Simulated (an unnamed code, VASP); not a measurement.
# Two plane-wave programs on Ta

```xyz
1
Lattice="2.6920 0.0000 0.0000 0.0000 2.6920 0.0000 0.0000 0.0000 2.6920" Properties=species:S:1:pos:R:3 pbc="T T T"
Ta    0.0000    0.0000    0.0000
```

Alike in both runs: task relaxation of cell and atoms; functional LDA; k mesh 12 × 12 × 12; occupations fermi-dirac, width 0.1 eV; no spin polarisation.

```csv
,VASP,unnamed code
version,VASP 6.6.1,unnamed code
potentials or method,"VASP PAW LDA potentials, release 64 (Ta_pv), cutoff 600 eV","plane waves (420 eV) with PAW, scalar-relativistic"
valence electrons in the cell,11,13
```

```tsv
	VASP	unnamed code	unnamed code less VASP
relaxed volume (Å³/atom)	19.40	19.33	-0.071
relaxed cell length with the largest relative difference (Å)	2.687	2.684	-0.0033
```

LDA's correlation is that of Perdew and Zunger in VASP and of Perdew and Wang (1992) in the unnamed code. VASP's potentials hold 11 valence electrons a cell and the unnamed code's 13, so a difference there can come from the potentials and not from the codes.

Spin-orbit coupling is off throughout.
